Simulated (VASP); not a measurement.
# LiCoCl2 (P1) in VASP: single point with r2SCAN

Aim: the single point of LiCoCl2 with r2SCAN.

Program: VASP 6.6.1. These are calculated values, not measurements. Logs are shortened: lines on timing, memory, paths and dates and some standing lists are left out, and cuts for length are marked.

### 1 The cell of the first run

The typed cell holds 4 atoms: a = 3.507 Å, b = 3.547 Å, c = 6.277 Å, α = 106.26°, β = 107.71°, γ = 60.65°.

### 2 Single point, r2SCAN

The input, POSCAR:

```
LiCoCl2
1.0
    1.7607780000      3.0327560000     -0.0481160000
   -1.8010770000      3.0560230000     -0.0008850000
   -0.0651620000     -2.0766710000      5.9235600000
Cl Co Li
2 1 1
Direct
    0.3329600000      0.1777670000      0.6941930000
    0.7891810000      0.8255210000      0.3550800000
    0.9025680000      0.0552480000      0.9909080000
    0.6025500000      0.4988150000      0.5226320000
```

The input, INCAR.step1:

```
PREC = Accurate
ENCUT = 830
ISMEAR = -1
SIGMA = 0.1
LREAL = F
LASPH = T
NELM = 120
NBANDS = 21
GGA = PE
ALGO = Normal
EDIFF = 1E-5
LWAVE = T
LCHARG = F
GGA_COMPAT = F
```

The input, INCAR.step2:

```
PREC = Accurate
ENCUT = 830
EDIFF = 1E-6
ISMEAR = -1
SIGMA = 0.1
LREAL = F
LASPH = T
NELM = 120
ALGO = Normal
ISIF = 2
LWAVE = F
LCHARG = F
METAGGA = R2SCAN
LMIXTAU = T
NBANDS = 21
ISTART = 1
GGA_COMPAT = F
```

The input, KPOINTS:

```
Automatic mesh
0
Gamma
  6 6 3
  0 0 0.5
```

Potentials or basis: VASP PAW PBE potentials, release 64 (Cl, Co, Li_sv).

Started as:

```console
$ cat potpaw_PBE.64/Cl/POTCAR potpaw_PBE.64/Co/POTCAR potpaw_PBE.64/Li_sv/POTCAR > POTCAR
$ cp INCAR.step1 INCAR
$ mpirun -np 1 vasp_std > vasp.out
$ cp INCAR.step2 INCAR
$ mpirun -np 1 vasp_std > vasp.out
```

OUTCAR:

```text
PREC = Accurate
   ENCUT = 830
   EDIFF = 1E-6
   ISMEAR = -1
   LREAL = F
   LASPH = T
   NELM = 120
   ISIF = 2
   METAGGA = R2SCAN
   ISTART = 1

 ion  position               nearest neighbor table
   1  0.333  0.178  0.694-   4 2.19   3 2.23   4 2.27   4 2.39
   2  0.789  0.826  0.355-   4 2.17   4 2.17   4 2.49   3 2.82
   3  0.903  0.055  0.991-   1 2.23   2 2.82
   4  0.603  0.499  0.523-   2 2.17   2 2.17   1 2.19   1 2.27   1 2.39   2 2.49

  LATTYP: Found a triclinic cell.
 ALAT       =     3.5622441188
 B/A-ratio  =     0.9957976739
 C/A-ratio  =     1.7375315767
 COS(alpha) =     0.0062542196
 COS(beta)  =     0.2603250385
 COS(gamma) =     0.5133037103

  Lattice vectors:

 A1 = (  -3.5618550000,   0.0232670000,   0.0472310000)
 A2 = (  -1.8010770000,   3.0560230000,  -0.0008850000)
 A3 = (  -1.6956160000,  -0.9560850000,  -5.8754440000)

Analysis of symmetry for initial positions (statically):
=====================================================================
 Subroutine PRICEL returns:
 Original cell was already a primitive cell.

 Routine SETGRP: Setting up the symmetry group for a
 triclinic supercell.

 Subroutine GETGRP returns: Found  1 space group operations
 (whereof  1 operations were pure point group operations)
 out of a pool of  2 trial point group operations.

The static configuration has the point symmetry C_1 .

Analysis of symmetry for dynamics (positions and initial velocities):
=====================================================================
 Subroutine PRICEL returns:
 Original cell was already a primitive cell.

 Routine SETGRP: Setting up the symmetry group for a
 triclinic supercell.

 Subroutine GETGRP returns: Found  1 space group operations
 (whereof  1 operations were pure point group operations)
 out of a pool of  2 trial point group operations.

The dynamic configuration has the point symmetry C_1 .

 Subroutine INISYM returns: Found  1 space group operations
 (whereof  1 operations are pure point group operations),
 and found     1 'primitive' translations

----------------------------------------------------------------------------------------

                                     Primitive cell

  volume of cell :      64.0378

  direct lattice vectors                    reciprocal lattice vectors
     1.760778000  3.032756000 -0.048116000     0.282656600  0.166602393  0.061516525
    -1.801077000  3.056023000 -0.000885000    -0.278972732  0.162824832  0.054014003
    -0.065162000 -2.076671000  5.923560000     0.002254289  0.001377608  0.169325158

  length of vectors
     3.507173117  3.547274407  6.277369800     0.333819403  0.327498433  0.169345767

  position of ions in fractional coordinates (direct lattice)
     0.332960000  0.177767000  0.694193000
     0.789181000  0.825521000  0.355080000
     0.902568000  0.055248000  0.990908000
     0.602550000  0.498815000  0.522632000

  ion indices of the primitive-cell ions
   primitive index   ion index
                 1           1
                 2           2
                 3           3
                 4           4

----------------------------------------------------------------------------------------

 KPOINTS: Automatic mesh

Automatic generation of k-mesh.
 Grid dimensions read from file:
 generate k-points for:    6    6    3

 Generating k-lattice:

  Cartesian coordinates                     Fractional coordinates (reciprocal lattice)
     0.047109433  0.027767065  0.010252754     0.166666667 -0.000000000  0.000000000
    -0.046495455  0.027137472  0.009002334    -0.000000000  0.166666667  0.000000000
     0.000751430  0.000459203  0.056441719     0.000000000 -0.000000000  0.333333333

  Length of vectors
     0.055636567  0.054583072  0.056448589

  Shift w.r.t. Gamma in fractional coordinates (k-lattice)
     0.000000000  0.000000000  0.500000000

 Subroutine IBZKPT returns following result:
 ===========================================

 Found     56 irreducible k-points:

 Following reciprocal coordinates:
            Coordinates               Weight
 -0.000000 -0.000000  0.166667      2.000000
  0.166667 -0.000000  0.166667      2.000000
  0.333333  0.000000  0.166667      2.000000
  0.500000 -0.000000  0.166667      2.000000
 -0.333333  0.000000  0.166667      2.000000
 -0.166667  0.000000  0.166667      2.000000
[... 16 lines left out ...]
 -0.333333  0.500000  0.166667      2.000000
 -0.166667  0.500000  0.166667      2.000000
 [... further k-points ...]
   k-points           NKPTS =     56   k-points in BZ     NKDIM =     56   number of bands    NBANDS=     21
   number of dos      NEDOS =    301   number of ions     NIONS =      4
   total plane-waves  NPLWV =  77760
   dimension x,y,z NGX =    36 NGY =   36 NGZ =   60
   dimension x,y,z NGXF=    72 NGYF=   72 NGZF=  120
   ions per type =               2   1   1
   NGX,Y,Z   is equivalent  to a cutoff of  17.06, 16.87, 15.89 a.u.
   NGXF,Y,Z  is equivalent  to a cutoff of  34.13, 33.74, 31.78 a.u.
 SYSTEM =  unknown system
   PREC   = accura    normal or accurate (medium, high low for compatibility)
   ISTART =      1    job   : 0-new  1-cont  2-samecut
   ICHARG =      0    charge: 1-file 2-atom 10-const
   ISPIN  =      1    spin polarized calculation?
   LNONCOLLINEAR =      F non collinear calculations
   LSORBIT =      F    spin-orbit coupling
   LASPH  =      T    aspherical Exc in radial PAW
   ENCUT  =  830.0 eV  61.00 Ry    7.81 a.u.   8.24  8.33 14.75*2*pi/ulx,y,z
   NELM   =    120;   NELMIN=  2; NELMDL=  0     # of ELM steps
   EDIFF  = 0.1E-05   stopping-criterion for ELM
   LREAL  =      F    real-space projection
   EDIFFG = 0.1E-04   stopping-criterion for IOM
   NSW    =      0    number of steps for IOM
   IBRION =     -1    ionic relax: 0-MD 1-quasi-New 2-CG
   NFREE  =      0    steps in history (QN), initial steepest desc. (CG)
   ISIF   =      2    stress and relaxation
   ISYM   =      2    0-nonsym 1-usesym 2-fastsym
   POTIM  = 0.5000    time-step for ionic-motion
   TEBEG  =    0.0;   TEEND  =   0.0 temperature during run
   PSTRESS=    0.0 pullay stress
   NELECT =      26.0000    total number of electrons
   NUPDOWN=      -1.0000    fix difference up-down
   EMIN   =  10.00;   EMAX   =-10.00  energy-range for DOS
   EFERMI =   0.00;   METHOD = LEGACY
   ISMEAR =    -1;   SIGMA  =   0.10  broadening in eV -4-tet -1-fermi 0-gaus
   EFERMI_NEDOS =   21; number of points for ismear=-14 and -15
   IALGO  =     38    algorithm
   IMIX   =      4    mixing-type and parameters
     AMIX     =   0.40;   BMIX     =  1.00
     AMIX_MAG =   1.60;   BMIX_MAG =  1.00
  volume/ion in A,a.u.               =      16.01       108.04
  Fermi-wavevector in a.u.,A,eV,Ry     =   1.212236  2.290794 19.993984  1.469516
  Thomas-Fermi vector in A             =   2.347727
   LORBIT       =      0    0 simple, 1 ext, 2 COOP (PROOUT), +10 PAW based schemes
   METAGGA = R2SCAN    functional components
   LHFCALC =     F    Hartree Fock is set to
   AEXX    =    0.0000 exact exchange contribution
   IVDW    =     0    specifies the selected vdW correction
   LEPSILON=     F    determine dielectric tensor
   LRPA    =     F    only Hartree local field effects (RPA)
 non-spin polarized calculation
  energy-cutoff  :      830.00
  volume of cell :       64.04
 maximum number of plane-waves:      3495
 NGX is ok and might be reduce to    36
   NGX = 17   NGY = 17   NGZ = 29

 number of electron      26.0000002 magnetization

 Free energy of the ion-electron system (eV)
  ---------------------------------------------------
  ext. energy  EPLUGINS =         0.00000000
  ---------------------------------------------------
  free energy    TOTEN  =       -28.57951500 eV

  energy without entropy =      -28.36863491  energy(sigma->0) =      -28.47407496

 E-fermi :   5.3210     XC(G=0): -10.4154

 val. band max:        5.3117566256   @ k =   0.1667   0.3333   0.1667
 cond. band min:       5.3271582287   @ k =   0.3333   0.0000   0.5000
 fundamental gap:      0.0154016031
 Fermi energy:         5.3210214543

 k-point     1 :      -0.0000   -0.0000    0.1667
  band No.  band energies     occupation
      1     -42.2457      2.00000
      2     -13.2169      2.00000
      3     -11.4478      2.00000
      4      -1.7611      2.00000
      5       0.3189      2.00000
      6       0.9738      2.00000
[... 13 lines left out ...]
     20      14.4111      0.00000
     21      15.0627      0.00000

 k-point     2 :       0.1667   -0.0000    0.1667
  band No.  band energies     occupation
      1     -42.2446      2.00000
      2     -13.0276      2.00000
      3     -11.4383      2.00000
      4      -1.4830      2.00000
      5      -0.6923      2.00000
      6       0.4846      2.00000
[... 13 lines left out ...]
     20      14.3633      0.00000
     21      14.8815      0.00000

 k-point     3 :       0.3333    0.0000    0.1667
  band No.  band energies     occupation
      1     -42.2424      2.00000
      2     -12.5721      2.00000
      3     -11.4651      2.00000
      4      -1.9352      2.00000
      5      -1.3932      2.00000
      6      -0.0994      2.00000
[... 13 lines left out ...]
     20      14.3403      0.00000
     21      15.4957      0.00000
[... 457 lines left out ...]
 k-point    23 :      -0.3333    0.5000    0.1667
  band No.  band energies     occupation
      1     -42.2409      2.00000
      2     -12.4391      2.00000
      3     -11.3930      2.00000
      4      -1.7621      2.00000
      5      -1.5105      2.00000
      6      -0.8884      2.00000
[... 13 lines left out ...]
     20      14.2662      0.00000
     21      15.7530      0.00000

 k-point    24 :      -0.1667    0.5000    0.1667
  band No.  band energies     occupation
      1     -42.2408      2.00000
      2     -12.5582      2.00000
      3     -11.3048      2.00000
      4      -1.6551      2.00000
      5      -1.3488      2.00000
      6      -0.8927      2.00000
[... 13 lines left out ...]
     20      14.5532      0.00000
     21      15.4318      0.00000

 [... further k-points ...]

------------------------ aborting loop because EDIFF is reached ----------------------------------------

  FORCE on cell =-STRESS in cart. coord.  units (eV):
  Direction    XX          YY          ZZ          XY          YZ          ZX
  --------------------------------------------------------------------------------------
  -------------------------------------------------------------------------------------
  Total        2.5505024      2.5215689      3.2349419     -0.0291414      0.1257218     -2.1746316
  in kB       63.8116725     63.0877797     80.9358413     -0.7290965      3.1454655    -54.4076658
  external PRESSURE =      69.2784311 kB  Pullay stress =       0.0000000 kB

 VOLUME and BASIS-vectors are now :
 -----------------------------------------------------------------------------
  energy-cutoff  :      830.00
  volume of cell :       64.04
      direct lattice vectors                 reciprocal lattice vectors
     1.760778000  3.032756000 -0.048116000     0.282656600  0.166602393  0.061516525
    -1.801077000  3.056023000 -0.000885000    -0.278972732  0.162824832  0.054014003
    -0.065162000 -2.076671000  5.923560000     0.002254289  0.001377608  0.169325158

 POSITION                                       TOTAL-FORCE (eV/Angst)
 -----------------------------------------------------------------------------------
      0.22086      0.11144      4.09592        -0.484209      0.141932      3.738103
     -0.12039      4.17882      2.06463         0.770019      0.378221     -4.078451
      1.42515      0.84832      5.82623        -0.023597     -0.011270      0.322378
      0.12850      2.26644      3.06641        -0.262212     -0.508883      0.017969
 -----------------------------------------------------------------------------------
    total drift:                               -0.003404     -0.014689      0.018486

  FREE ENERGIE OF THE ION-ELECTRON SYSTEM (eV)
  ---------------------------------------------------
  free  energy   TOTEN  =       -28.5795150045 eV

  energy  without entropy=      -28.3686349095  energy(sigma->0) =      -28.47407496
```

Wall time 10 min (1 thread of Intel Xeon Platinum 8375C at 2.90GHz (Ice Lake), shared host); peak memory 0.38 GiB.

Results:

* Free energy: -28.5795 eV
* Pressure: 6.9 GPa
* Largest force: 4.168 eV/Å
* Band gap on the k mesh: zero (bands 13 and 14 overlap by 0.29 eV)

Forces on the atoms (eV/Å):
```
Cl  -0.484  0.142  3.738
Cl   0.770  0.378 -4.078
Co  -0.024 -0.011  0.322
Li  -0.262 -0.509  0.018
```

Levels at points of the mesh, in eV from the Fermi level:
| k point | band 10 | band 11 | band 12 | band 13 | band 14 | band 15 | band 16 | band 17 |
| --- | --- | --- | --- | --- | --- | --- | --- | --- |
| (0.00, 0.00, 0.50) | -1.08 | -0.74 | -0.71 | -0.31 | -0.17 | 2.58 | 4.94 | 5.57 |
| (0.50, 0.00, 0.50) | -1.18 | -0.54 | -0.47 | 0.08 | 0.25 | 2.39 | 3.72 | 6.10 |
| (0.00, 0.50, 0.50) | -1.19 | -0.53 | -0.40 | 0.02 | 0.30 | 2.73 | 3.20 | 5.55 |
| (0.50, 0.50, 0.50) | -0.94 | -0.58 | -0.51 | -0.12 | 0.15 | 3.38 | 4.42 | 5.14 |

Caveat: the cell stands under pressure; the PAW data sets were made with another functional, which shifts forces and pressure a little; the run has no spin polarisation; semilocal functionals often make such compounds metallic where correlation or magnetic order opens a gap, which also shifts bond lengths.
